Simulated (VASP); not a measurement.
# NbH (P-6m2) in VASP: further runs, part 2 of 2

VASP 6.6.1.

## 3. Relaxation of cell and atoms, PBE

This run uses another cell than the first one, of 10.65 Å³/atom.

INCAR reads:

```
SYSTEM = NbH
PREC = Accurate
ENCUT = 600
EDIFF = 1E-6
ISMEAR = 0
SIGMA = 0.1
LREAL = .FALSE.
LASPH = .TRUE.
NELM = 100
ALGO = Normal
ISIF = 3
LWAVE = .FALSE.
LCHARG = .FALSE.
GGA = PE
IBRION = 2
NSW = 90
EDIFFG = -0.04
```

KPOINTS reads:

```
regular mesh
0
G
  6 6 6
  0 0 0
```

POSCAR reads:

```
NbH
1.0
    2.9435456103      0.0000000000      0.0000000000
   -1.4717728051      2.5491852757      0.0000000000
    0.0000000000      0.0000000000      2.8393714454
Nb H
1 1
Direct
    0.6666666667      0.3333333333      0.5000000000
    0.3333333333      0.6666666667      0.0000000000
```

Potentials or basis: VASP PAW PBE potentials, release 64 (Nb_sv, H).

Command:

```bash
$ cat potpaw_PBE.64/Nb_sv/POTCAR potpaw_PBE.64/H/POTCAR > POTCAR
$ mpirun -np 1 vasp_std > vasp.out
```

OUTCAR:

```text
SYSTEM = NbH
   PREC = Accurate
   ENCUT = 600
   EDIFF = 1E-6
   ISMEAR = 0
   LREAL = .FALSE.
   LASPH = .TRUE.
   NELM = 100
   ISIF = 3
   GGA = PE
   IBRION = 2
   NSW = 90
   EDIFFG = -0.04

 ion  position               nearest neighbor table
   1  0.667  0.333  0.500-
   2  0.333  0.667  0.000-

  LATTYP: Found a hexagonal cell.
 ALAT       =     2.9435456103
 C/A-ratio  =     0.9646092914

  Lattice vectors:

 A1 = (   2.9435456103,   0.0000000000,   0.0000000000)
 A2 = (  -1.4717728051,   2.5491852757,   0.0000000000)
 A3 = (   0.0000000000,   0.0000000000,   2.8393714454)

Analysis of symmetry for initial positions (statically):
=====================================================================
 Subroutine PRICEL returns:
 Original cell was already a primitive cell.

 Routine SETGRP: Setting up the symmetry group for a
 hexagonal supercell.

 Subroutine GETGRP returns: Found 12 space group operations
 (whereof 12 operations were pure point group operations)
 out of a pool of 24 trial point group operations.

The static configuration has the point symmetry D_3h.

Analysis of symmetry for dynamics (positions and initial velocities):
=====================================================================
 Subroutine PRICEL returns:
 Original cell was already a primitive cell.

 Routine SETGRP: Setting up the symmetry group for a
 hexagonal supercell.

 Subroutine GETGRP returns: Found 12 space group operations
 (whereof 12 operations were pure point group operations)
 out of a pool of 24 trial point group operations.

The dynamic configuration has the point symmetry D_3h.

 Subroutine INISYM returns: Found 12 space group operations
 (whereof 12 operations are pure point group operations),
[... 124 lines left out ...]
   IVDW    =     0    specifies the selected vdW correction
   LEPSILON=     F    determine dielectric tensor
   LRPA    =     F    only Hartree local field effects (RPA)
 conjugate gradient relaxation of ions
 non-spin polarized calculation
 Gauss-broadening in eV      SIGMA  =   0.10
  energy-cutoff  :      600.00
  volume of cell :       21.31
 maximum number of plane-waves:       720
 NGX is ok and might be reduce to    24
   NGX = 11   NGY = 11   NGZ = 11

--------------------------------------- Ionic step        1  -------------------------------------------

 number of electron      14.0000001 magnetization

 Free energy of the ion-electron system (eV)
  ---------------------------------------------------
  ext. energy  EPLUGINS =         0.00000000
  ---------------------------------------------------
  free energy    TOTEN  =       -13.27857595 eV

  energy without entropy =      -13.27578425  energy(sigma->0) =      -13.27718010

------------------------ aborting loop because EDIFF is reached ----------------------------------------

  FORCE on cell =-STRESS in cart. coord.  units (eV):
  Direction    XX          YY          ZZ          XY          YZ          ZX
  --------------------------------------------------------------------------------------
  -------------------------------------------------------------------------------------
  Total        0.2249217      0.2249217     -1.7565864      0.0000000      0.0000000      0.0000000
  in kB       16.9140445     16.9140445   -132.0948012      0.0000000      0.0000000      0.0000000
  external PRESSURE =     -32.7555707 kB  Pullay stress =       0.0000000 kB
[... 131 lines left out ...]
--------------------------------------- Ionic step        5  -------------------------------------------

 number of electron      13.9999999 magnetization

 Free energy of the ion-electron system (eV)
  ---------------------------------------------------
  ext. energy  EPLUGINS =         0.00000000
  ---------------------------------------------------
  free energy    TOTEN  =       -13.31331048 eV

  energy without entropy =      -13.30652823  energy(sigma->0) =      -13.30991935

 E-fermi :  11.1202     XC(G=0): -12.2248

 val. band max:       11.1192827565   @ k =   0.3333   0.3333   0.3333
 cond. band min:      11.1396385264   @ k =   0.3333   0.3333   0.5000
 fundamental gap:      0.0203557699
 Fermi energy:        11.1202237175

 k-point     1 :       0.0000    0.0000    0.0000
  band No.  band energies     occupation
      1     -44.2830      2.00000
      2     -19.8070      2.00000
      3     -19.8070      2.00000
      4     -19.7148      2.00000
      5       1.2787      2.00000
      6       7.5181      2.00000
      7      10.3617      2.00000
      8      10.3617      2.00000
      9      14.9939      0.00000
     10      14.9939      0.00000
     11      17.2899      0.00000
[... 309 lines left out ...]
 k-point    24 :       0.3333    0.0000    0.5000
  band No.  band energies     occupation
      1     -44.0043      2.00000
      2     -20.9668      2.00000
      3     -20.3738      2.00000
      4     -19.8360      2.00000
      5       3.8744      2.00000
      6       8.5111      2.00000
      7      10.7190      2.00000
      8      12.3136      0.00000
      9      12.4458      0.00000
     10      14.1008      0.00000
     11      18.8644      0.00000

 [... further k-points ...]
[... 5 lines left out ...]
  --------------------------------------------------------------------------------------
  -------------------------------------------------------------------------------------
  Total       -0.0649401     -0.0649401     -0.0609526     -0.0000000      0.0000000      0.0000000
  in kB       -4.9707690     -4.9707690     -4.6655496     -0.0000000      0.0000000      0.0000000
  external PRESSURE =      -4.8690292 kB  Pullay stress =       0.0000000 kB
[... 17 lines left out ...]
  FREE ENERGIE OF THE ION-ELECTRON SYSTEM (eV)
  ---------------------------------------------------
  free  energy   TOTEN  =       -13.3133104824 eV

  energy  without entropy=      -13.3065282251  energy(sigma->0) =      -13.30991935

 reached required accuracy - stopping structural energy minimisation
```

It took 10 s on 1 thread of Intel Xeon 6975P-C (Granite Rapids), shared host; peak memory 0.14 GiB.

Results:

- Free energy: -13.3133 eV
- Relaxed volume: 10.47 Å³/atom
- Relaxed cell: a = 2.971 Å, b = 2.971 Å, c = 2.738 Å, α = 90.00°, β = 90.00°, γ = 120.00°
- Space group after relaxing (to 0.1 Å): P-6m2 (No. 187)
- Energy gained by relaxing: 17.4 meV/atom
- Ionic steps: 5
- Pressure after relaxing: -0.5 GPa
- Band gap on the k mesh: zero (bands 7 and 8 overlap by 1.29 eV)

The path:
```tsv
step	energy change (eV)	largest force (eV/Å)	pressure (GPa)	volume (Å³)
1	0.0000	0.0000	-3.28	21.31
2	-0.0332	0.0000	2.06	20.62
3	-0.0341	0.0000	1.20	20.72
4	-0.0341	0.0000	1.12	20.73
5	-0.0347	0.0000	-0.49	20.93
```

Final structure:
```
Nb H
1.0
     2.97127    0.00000    0.00000
    -1.48563    2.57319    0.00000
     0.00000    0.00000    2.73770
Nb H
1 1
Cartesian
  1.4856 0.8577 1.3689
  0.0000 1.7155 0.0000
```

Levels at points of the mesh, in eV from the Fermi level:
| k point | band 3 | band 4 | band 5 | band 6 | band 7 | band 8 | band 9 | band 10 | band 11 |
| --- | --- | --- | --- | --- | --- | --- | --- | --- | --- |
| (0.00, 0.00, 0.00) | -30.93 | -30.84 | -9.84 | -3.60 | -0.76 | -0.76 | 3.87 | 3.87 | 6.17 |
| (0.50, 0.00, 0.00) | -31.16 | -30.72 | -7.06 | -2.89 | -2.68 | 0.96 | 3.28 | 4.01 | 7.29 |
| (0.00, 0.00, 0.50) | -30.79 | -30.79 | -5.81 | -3.93 | 0.18 | 0.18 | 0.60 | 0.60 | 8.33 |
| (0.50, 0.00, 0.50) | -31.72 | -31.01 | -7.61 | -2.98 | -0.68 | 1.01 | 4.38 | 4.70 | 5.60 |

Caveat: the k points lie up to 0.41 Å⁻¹ apart in the final cell, too coarse for converged energies and pressures of a metal.

## 4. Single point, PBE

This run uses another cell than the first one, of 10.50 Å³/atom.

INCAR reads:

```
SYSTEM = NbH
PREC = Accurate
ENCUT = 520
EDIFF = 1E-7
ISMEAR = 0
SIGMA = 0.1
LREAL = .False.
LASPH = .True.
NELM = 100
ALGO = Normal
ISIF = 2
LWAVE = .False.
LCHARG = .False.
GGA = PE
NBANDS = 14
```

KPOINTS reads:

```
Automatic mesh
0
Gamma
  24 24 20
  0 0 0
```

POSCAR reads:

```
NbH
1.0
    2.9704068126      0.0000000000      0.0000000000
   -1.4852034063      2.5724477593      0.0000000000
    0.0000000000      0.0000000000      2.7481365414
Nb H
1 1
Direct
    0.6666666667      0.3333333333      0.5000000000
    0.3333333333      0.6666666667      0.0000000000
```

Command:

```bash
$ cat potpaw_PBE.64/Nb_sv/POTCAR potpaw_PBE.64/H/POTCAR > POTCAR
$ mpirun -np 1 vasp_std > vasp.out
```

It took 56 s on 1 thread of Intel Xeon 6975P-C (Granite Rapids), shared host; peak memory 0.3 GiB.

It converged, with:

| Quantity | Value |
| --- | --- |
| Free energy | -13.2312 eV |
| Pressure | -0.4 GPa |
| Band gap on the k mesh | zero (bands 7 and 8 overlap by 1.43 eV) |

Levels at points of the mesh, in eV from the Fermi level:
| k point | band 3 | band 4 | band 5 | band 6 | band 7 | band 8 | band 9 | band 10 | band 11 | band 12 |
| --- | --- | --- | --- | --- | --- | --- | --- | --- | --- | --- |
| (0.00, 0.00, 0.00) | -30.72 | -30.61 | -9.59 | -3.35 | -0.54 | -0.54 | 4.07 | 4.07 | 6.42 | 11.99 |
| (0.50, 0.00, 0.00) | -30.95 | -30.50 | -6.80 | -2.62 | -2.45 | 1.14 | 3.47 | 4.22 | 7.51 | 9.69 |
| (0.00, 0.00, 0.50) | -30.59 | -30.59 | -5.58 | -3.73 | 0.38 | 0.38 | 0.87 | 0.87 | 8.45 | 11.34 |
| (0.50, 0.00, 0.50) | -31.52 | -30.81 | -7.34 | -2.78 | -0.41 | 1.24 | 4.59 | 4.89 | 5.78 | 9.55 |

## 5. Relaxation of cell and atoms, PBE

INCAR reads:

```
PREC = Accurate ; ENCUT = 600
EDIFF = 1E-7 ; ISMEAR = 0
SIGMA = 0.1 ; LREAL = F
LASPH = T ; NELM = 100
ALGO = Normal ; ISIF = 3
LWAVE = F ; LCHARG = F
GGA = PE ; IBRION = 2
NSW = 100 ; EDIFFG = -0.01
```

KPOINTS reads:

```
regular mesh
0
Gamma
  24 24 20
```

POSCAR reads:

```
NbH
1.0
    2.9695081256      0.0000000000      0.0000000000
   -1.4847540628      2.5716694735      0.0000000000
    0.0000000000      0.0000000000      2.7371424009
Nb H
1 1
Direct
    0.6666666667      0.3333333333      0.5000000000
    0.3333333333      0.6666666667      0.0000000000
```

Command:

```bash
$ cat potpaw_PBE.64/Nb_sv/POTCAR potpaw_PBE.64/H/POTCAR > POTCAR
$ mpirun -np 1 vasp_std > vasp.out
```

It took 2.2 min on 1 thread of Intel Xeon 6975P-C (Granite Rapids), shared host; peak memory 0.32 GiB.

Results (log left out):

```
Free energy                           : -13.2313 eV
Relaxed volume                        : 10.48 Å³/atom
Relaxed cell                          : a = 2.968 Å, b = 2.968 Å, c = 2.747 Å, α = 90.00°, β = 90.00°, γ = 120.00°
Space group after relaxing (to 0.1 Å) : P-6m2 (No. 187)
Energy gained by relaxing             : 0.1 meV/atom
Ionic steps                           : 4
Pressure after relaxing               : 0.0 GPa
Band gap on the k mesh                : zero (bands 7 and 8 overlap by 1.43 eV)
```

The path:
```csv
step,energy change (eV),largest force (eV/Å),pressure (GPa),volume (Å³)
1,0.0000,0.0000,0.48,20.90
2,-0.0003,0.0000,-0.27,21.00
3,-0.0003,0.0000,-0.15,20.98
4,-0.0003,0.0000,0.02,20.96
```

Final structure:
```
CELL_PARAMETERS angstrom
2.96825 0.00000 0.00000
-1.48413 2.57058 0.00000
0.00000 0.00000 2.74713
ATOMIC_POSITIONS crystal
Nb 0.66667 0.33333 0.50000
H 0.33333 0.66667 0.00000
```

Levels at points of the mesh, in eV from the Fermi level:
```csv
k point,band 4,band 5,band 6,band 7,band 8,band 9,band 10,band 11
"(0.00, 0.00, 0.00)",-30.61,-9.60,-3.36,-0.54,-0.54,4.08,4.08,6.43
"(0.50, 0.00, 0.00)",-30.50,-6.81,-2.62,-2.46,1.14,3.48,4.23,7.53
"(0.00, 0.00, 0.50)",-30.59,-5.59,-3.74,0.38,0.38,0.88,0.88,8.46
"(0.50, 0.00, 0.50)",-30.81,-7.36,-2.79,-0.41,1.24,4.60,4.91,5.79
```

## 6. The runs side by side

```csv
task,cell,k mesh,cutoff (eV),gap on the mesh (eV),pressure (GPa),relaxed volume (Å³/atom)
single point,"a = 2.970, b = 2.970, c = 2.737 Å, angles 90.0, 90.0, 120.0°, 2 atoms",6 × 6 × 6,520,none,-0.4,-
relaxation of cell and atoms,"relaxed from a = 2.944, b = 2.944, c = 2.839 Å, angles 90.0, 90.0, 120.0°, 2 atoms",6 × 6 × 6,600,none,-0.5,10.47
single point,"a = 2.970, b = 2.970, c = 2.748 Å, angles 90.0, 90.0, 120.0°, 2 atoms",24 × 24 × 20,520,none,-0.4,-
relaxation of cell and atoms,"relaxed from a = 2.970, b = 2.970, c = 2.737 Å, angles 90.0, 90.0, 120.0°, 2 atoms",24 × 24 × 20,600,none,0.0,10.48
```

Alike in all rows: level PBE; potentials or basis VASP PAW PBE potentials, release 64 (Nb_sv, H); no spin polarisation; smearing gaussian 0.1 eV.

Caveats: some runs use coarse meshes.

Total energies depend on the potentials used, so only differences within one code and one set of settings carry meaning.

The gap in the log of VASP goes by the Fermi energy; the results here count the filled bands.